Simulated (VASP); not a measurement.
# EuYS3 (Pm-3m) in VASP: single point with PBE

Aim: the single point of EuYS3 with PBE.

All numbers are computed with VASP 6.6.1; they aren't measurements. Logs are shortened: lines on timing, memory, paths and dates and some standing lists are left out, and cuts for length are marked.

### Step 1. The cell of the first run

The structure is cubic, space group Pm-3m (No. 221). The conventional cell has a = 5.187 Å, b = 5.187 Å, c = 5.187 Å, α = 90.00°, β = 90.00°, γ = 90.00°. Within 3.4 Å of Y (site symmetry m-3m) lie 6 S at 2.59 Å. Within 4.8 Å of Eu (site symmetry m-3m) lie 12 S at 3.67 Å and 8 Y at 4.49 Å. Within 3.4 Å of S (site symmetry 4/mmm) lie 2 Y at 2.59 Å.

The cell was generated, and may not be a known phase.

### Step 2. Single point, PBE, collinear spin, ferromagnetic start

The input, INCAR:

```
PREC = Accurate
ENCUT = 520
EDIFF = 1E-6
ISMEAR = 0
SIGMA = 0.1
LREAL = F
LASPH = T
NELM = 150
ALGO = Normal
ISIF = 2
LWAVE = F
LCHARG = F
ISPIN = 2
MAGMOM = 0 7.49 0 0 0
LORBIT = 11
LMAXMIX = 6
GGA = PE
NBANDS = 35
```

The input, KPOINTS:

```
Automatic mesh
0
Gamma
  8 8 8
```

The input, POSCAR:

```
EuYS3
1.0
    5.1874727340      0.0000000000      0.0000000000
    0.0000000000      5.1874727340      0.0000000000
    0.0000000000      0.0000000000      5.1874727340
Y Eu S
1 1 3
Direct
    0.0000000000      0.0000000000      0.0000000000
    0.5000000000      0.5000000000      0.5000000000
    0.5000000000      0.0000000000      0.0000000000
    0.0000000000      0.5000000000      0.0000000000
    0.0000000000      0.0000000000      0.5000000000
```

Potentials or basis: VASP PAW PBE potentials, release 64 (Y_sv, Eu, S).

On the command line:

```sh
cat potpaw_PBE.64/Y_sv/POTCAR potpaw_PBE.64/Eu/POTCAR potpaw_PBE.64/S/POTCAR > POTCAR
mpirun -np 1 vasp_std > vasp.out
```

OUTCAR:

```text
PREC = Accurate
   ENCUT = 520
   EDIFF = 1E-6
   ISMEAR = 0
   LREAL = F
   LASPH = T
   NELM = 150
   ISIF = 2
   ISPIN = 2
   LORBIT = 11
   GGA = PE

 ion  position               nearest neighbor table
   1  0.000  0.000  0.000-   3 2.59   4 2.59   5 2.59   5 2.59   4 2.59   3 2.59
   2  0.500  0.500  0.500-
   3  0.500  0.000  0.000-   1 2.59   1 2.59
   4  0.000  0.500  0.000-   1 2.59   1 2.59
   5  0.000  0.000  0.500-   1 2.59   1 2.59

  LATTYP: Found a simple cubic cell.
 ALAT       =     5.1874727340

  Lattice vectors:

 A1 = (   5.1874727340,   0.0000000000,   0.0000000000)
 A2 = (   0.0000000000,   5.1874727340,   0.0000000000)
 A3 = (   0.0000000000,   0.0000000000,   5.1874727340)

Analysis of symmetry for initial positions (statically):
=====================================================================
 Subroutine PRICEL returns:
 Original cell was already a primitive cell.

 Routine SETGRP: Setting up the symmetry group for a
 simple cubic supercell.

 Subroutine GETGRP returns: Found 48 space group operations
 (whereof 48 operations were pure point group operations)
 out of a pool of 48 trial point group operations.

The static configuration has the point symmetry O_h .

Analysis of symmetry for dynamics (positions and initial velocities):
=====================================================================
 Subroutine PRICEL returns:
 Original cell was already a primitive cell.

 Routine SETGRP: Setting up the symmetry group for a
 simple cubic supercell.

 Subroutine GETGRP returns: Found 48 space group operations
 (whereof 48 operations were pure point group operations)
 out of a pool of 48 trial point group operations.

The dynamic configuration has the point symmetry O_h .

Analysis of structural, dynamic, and magnetic symmetry:
=====================================================================
 Subroutine PRICEL returns:
 Original cell was already a primitive cell.

 Routine SETGRP: Setting up the symmetry group for a
 simple cubic supercell.

 Subroutine GETGRP returns: Found 48 space group operations
 (whereof 48 operations were pure point group operations)
 out of a pool of 48 trial point group operations.

The overall configuration has the point symmetry O_h .

 Subroutine INISYM returns: Found 48 space group operations
 (whereof 48 operations are pure point group operations),
 and found     1 'primitive' translations

----------------------------------------------------------------------------------------

                                     Primitive cell

  volume of cell :     139.5942

  direct lattice vectors                    reciprocal lattice vectors
     5.187472734  0.000000000  0.000000000     0.192772098  0.000000000  0.000000000
     0.000000000  5.187472734  0.000000000     0.000000000  0.192772098  0.000000000
     0.000000000  0.000000000  5.187472734     0.000000000  0.000000000  0.192772098

  length of vectors
     5.187472734  5.187472734  5.187472734     0.192772098  0.192772098  0.192772098

  position of ions in fractional coordinates (direct lattice)
     0.000000000  0.000000000  0.000000000
     0.500000000  0.500000000  0.500000000
     0.500000000  0.000000000  0.000000000
     0.000000000  0.500000000  0.000000000
     0.000000000  0.000000000  0.500000000

  ion indices of the primitive-cell ions
   primitive index   ion index
                 1           1
                 2           2
                 3           3
                 4           4
                 5           5

----------------------------------------------------------------------------------------

 KPOINTS: Automatic mesh

Automatic generation of k-mesh.
 Grid dimensions read from file:
 generate k-points for:    8    8    8

 Generating k-lattice:

  Cartesian coordinates                     Fractional coordinates (reciprocal lattice)
     0.024096512  0.000000000  0.000000000     0.125000000  0.000000000  0.000000000
     0.000000000  0.024096512  0.000000000     0.000000000  0.125000000  0.000000000
     0.000000000  0.000000000  0.024096512     0.000000000  0.000000000  0.125000000

  Length of vectors
     0.024096512  0.024096512  0.024096512

  Shift w.r.t. Gamma in fractional coordinates (k-lattice)
     0.000000000  0.000000000  0.000000000

 Subroutine IBZKPT returns following result:
 ===========================================

 Found     35 irreducible k-points:

 Following reciprocal coordinates:
            Coordinates               Weight
  0.000000  0.000000  0.000000      1.000000
  0.125000  0.000000  0.000000      6.000000
  0.250000  0.000000  0.000000      6.000000
  0.375000  0.000000  0.000000      6.000000
  0.500000  0.000000  0.000000      3.000000
  0.125000  0.125000  0.000000     12.000000
[... 16 lines left out ...]
  0.375000  0.375000  0.125000     24.000000
  0.500000  0.375000  0.125000     24.000000
 [... further k-points ...]
   k-points           NKPTS =     35   k-points in BZ     NKDIM =     35   number of bands    NBANDS=     35
   number of dos      NEDOS =    301   number of ions     NIONS =      5
   total plane-waves  NPLWV =  64000
   dimension x,y,z NGX =    40 NGY =   40 NGZ =   40
   dimension x,y,z NGXF=    80 NGYF=   80 NGZF=   80
   ions per type =               1   1   3
   NGX,Y,Z   is equivalent  to a cutoff of  12.82, 12.82, 12.82 a.u.
   NGXF,Y,Z  is equivalent  to a cutoff of  25.64, 25.64, 25.64 a.u.
 SYSTEM =  unknown system
   PREC   = accura    normal or accurate (medium, high low for compatibility)
   ISTART =      0    job   : 0-new  1-cont  2-samecut
   ICHARG =      2    charge: 1-file 2-atom 10-const
   ISPIN  =      2    spin polarized calculation?
   LNONCOLLINEAR =      F non collinear calculations
   LSORBIT =      F    spin-orbit coupling
   LASPH  =      T    aspherical Exc in radial PAW
   ENCUT  =  520.0 eV  38.22 Ry    6.18 a.u.   9.65  9.65  9.65*2*pi/ulx,y,z
   NELM   =    150;   NELMIN=  2; NELMDL= -5     # of ELM steps
   EDIFF  = 0.1E-05   stopping-criterion for ELM
   LREAL  =      F    real-space projection
   EDIFFG = 0.1E-04   stopping-criterion for IOM
   NSW    =      0    number of steps for IOM
   IBRION =     -1    ionic relax: 0-MD 1-quasi-New 2-CG
   NFREE  =      0    steps in history (QN), initial steepest desc. (CG)
   ISIF   =      2    stress and relaxation
   ISYM   =      2    0-nonsym 1-usesym 2-fastsym
   POTIM  = 0.5000    time-step for ionic-motion
   TEBEG  =    0.0;   TEEND  =   0.0 temperature during run
   PSTRESS=    0.0 pullay stress
   NELECT =      46.0000    total number of electrons
   NUPDOWN=      -1.0000    fix difference up-down
   EMIN   =  10.00;   EMAX   =-10.00  energy-range for DOS
   EFERMI =   0.00;   METHOD = LEGACY
   ISMEAR =     0;   SIGMA  =   0.10  broadening in eV -4-tet -1-fermi 0-gaus
   EFERMI_NEDOS =   21; number of points for ismear=-14 and -15
   IALGO  =     38    algorithm
   IMIX   =      4    mixing-type and parameters
     AMIX     =   0.40;   BMIX     =  1.00
     AMIX_MAG =   1.60;   BMIX_MAG =  1.00
  volume/ion in A,a.u.               =      27.92       188.41
  Fermi-wavevector in a.u.,A,eV,Ry     =   1.130763  2.136832 17.396751  1.278625
  Thomas-Fermi vector in A             =   2.267460
   LORBIT       =     11    0 simple, 1 ext, 2 COOP (PROOUT), +10 PAW based schemes
   GGA     = PE    functional components
   LHFCALC =     F    Hartree Fock is set to
   AEXX    =    0.0000 exact exchange contribution
   IVDW    =     0    specifies the selected vdW correction
   LEPSILON=     F    determine dielectric tensor
   LRPA    =     F    only Hartree local field effects (RPA)
 spin polarized calculation
 Gauss-broadening in eV      SIGMA  =   0.10
  energy-cutoff  :      520.00
  volume of cell :      139.59
 maximum number of plane-waves:      3840
 NGX is ok and might be reduce to    40

 number of electron      45.9999999 magnetization       6.6020294

 Free energy of the ion-electron system (eV)
  ---------------------------------------------------
  ext. energy  EPLUGINS =         0.00000000
  ---------------------------------------------------
  free energy    TOTEN  =       -37.56016375 eV

  energy without entropy =      -37.53188641  energy(sigma->0) =      -37.54602508

 E-fermi :   2.0558     XC(G=0):  -8.9810

 val. band max:        2.0555935645   @ k =   0.2500   0.2500   0.1250
 cond. band min:       2.0609449936   @ k =   0.3750   0.3750   0.2500
 fundamental gap:      0.0053514291
 Fermi energy:         2.0557924804

 spin component 1

 k-point     1 :       0.0000    0.0000    0.0000
  band No.  band energies     occupation
      1     -39.5184      1.00000
      2     -38.6075      1.00000
      3     -18.7619      1.00000
      4     -18.7619      1.00000
      5     -18.7619      1.00000
      6     -18.1797      1.00000
[... 901 lines left out ...]
     34       6.8471      0.00000
     35       7.2121      0.00000

 [... further k-points ...]

 spin component 2

 k-point     1 :       0.0000    0.0000    0.0000
  band No.  band energies     occupation
      1     -38.6059      1.00000
      2     -36.4253      1.00000
      3     -18.7592      1.00000
      4     -18.7592      1.00000
      5     -18.7592      1.00000
      6     -15.9361      1.00000
[... 901 lines left out ...]
     34       7.2912      0.00000
     35       7.3396      0.00000

 [... further k-points ...]

------------------------ aborting loop because EDIFF is reached ----------------------------------------

  FORCE on cell =-STRESS in cart. coord.  units (eV):
  Direction    XX          YY          ZZ          XY          YZ          ZX
  --------------------------------------------------------------------------------------
  -------------------------------------------------------------------------------------
  Total       -0.1599749     -0.1599749     -0.1599749     -0.0000000      0.0000000     -0.0000000
  in kB       -1.8360947     -1.8360947     -1.8360947     -0.0000000      0.0000000     -0.0000000
  external PRESSURE =      -1.8360947 kB  Pullay stress =       0.0000000 kB

 VOLUME and BASIS-vectors are now :
 -----------------------------------------------------------------------------
  energy-cutoff  :      520.00
  volume of cell :      139.59
      direct lattice vectors                 reciprocal lattice vectors
     5.187472734  0.000000000  0.000000000     0.192772098  0.000000000  0.000000000
     0.000000000  5.187472734  0.000000000     0.000000000  0.192772098  0.000000000
     0.000000000  0.000000000  5.187472734     0.000000000  0.000000000  0.192772098

 POSITION                                       TOTAL-FORCE (eV/Angst)
 -----------------------------------------------------------------------------------
      0.00000      0.00000      0.00000         0.000000      0.000000      0.000000
      2.59374      2.59374      2.59374         0.000000      0.000000      0.000000
      2.59374      0.00000      0.00000         0.000000      0.000000      0.000000
      0.00000      2.59374      0.00000         0.000000      0.000000      0.000000
      0.00000      0.00000      2.59374         0.000000      0.000000      0.000000
 -----------------------------------------------------------------------------------
    total drift:                               -0.000000      0.000000     -0.000000

  FREE ENERGIE OF THE ION-ELECTRON SYSTEM (eV)
  ---------------------------------------------------
  free  energy   TOTEN  =       -37.5601637477 eV

  energy  without entropy=      -37.5318864148  energy(sigma->0) =      -37.54602508

 total charge

# of ion       s       p       d       f       tot
--------------------------------------------------
    1        2.208   6.546   1.086   0.111   9.951
    2        2.008   5.736   0.132   6.676  14.553
    3        1.341   2.400   0.000   0.000   3.742
    4        1.341   2.400   0.000   0.000   3.742
    5        1.341   2.400   0.000   0.000   3.742
--------------------------------------------------
tot          8.241  19.484   1.217   6.787  35.729

 magnetization (x)

# of ion       s       p       d       f       tot
--------------------------------------------------
    1        0.000  -0.001   0.004  -0.001   0.003
    2       -0.017  -0.122   0.030   6.664   6.554
    3       -0.001  -0.056   0.000   0.000  -0.058
    4       -0.001  -0.056   0.000   0.000  -0.058
    5       -0.001  -0.056   0.000   0.000  -0.058
--------------------------------------------------
tot         -0.021  -0.291   0.033   6.663   6.384
```

Run time: 11 min. Hardware: 1 thread of Intel Xeon (Emerald Rapids), shared host; peak memory 0.5 GiB.

What came out:

- Free energy: -37.5602 eV
- Pressure: -0.2 GPa
- Net moment: 6.60 μB per cell
- Site moments: Y +0.00; Eu +6.55; S -0.06 μB
- Valence electrons inside the program's atomic spheres: Y 9.95; Eu 14.55; S 3.74

Levels at points of the mesh, in eV from the Fermi level:
Spin up:
```tsv
k point	band 23	band 24	band 25	band 26	band 27	band 28	band 29	band 30
(0.00, 0.00, 0.00)	-0.04	-0.04	0.13	0.13	0.13	1.94	2.23	2.23
(0.50, 0.00, 0.00)	-0.22	-0.18	-0.18	-0.13	-0.13	3.00	3.17	3.36
(0.50, 0.50, 0.00)	-0.25	-0.22	-0.19	-0.19	0.25	3.31	3.51	4.25
(0.50, 0.50, 0.50)	-0.27	-0.27	0.47	0.47	0.47	2.38	3.12	3.12
```
Spin down:
| k point | band 17 | band 18 | band 19 | band 20 | band 21 | band 22 | band 23 | band 24 |
| --- | --- | --- | --- | --- | --- | --- | --- | --- |
| (0.00, 0.00, 0.00) | -0.76 | 0.07 | 0.07 | 0.07 | 2.33 | 2.46 | 2.46 | 2.46 |
| (0.50, 0.00, 0.00) | -1.62 | -1.31 | -0.17 | -0.17 | 2.93 | 3.95 | 4.05 | 4.41 |
| (0.50, 0.50, 0.00) | -1.37 | -1.37 | -0.90 | 0.18 | 4.06 | 4.33 | 4.51 | 4.51 |
| (0.50, 0.50, 0.50) | -2.27 | 0.26 | 0.26 | 0.26 | 2.82 | 3.82 | 3.82 | 3.82 |

Caveat: spin-orbit coupling is left out, which moves the levels of the heavy elements; a cell with one magnetic atom can't hold antiferromagnetic order, which such compounds often take; semilocal functionals describe open f shells poorly, which spoils levels, moments and volumes.
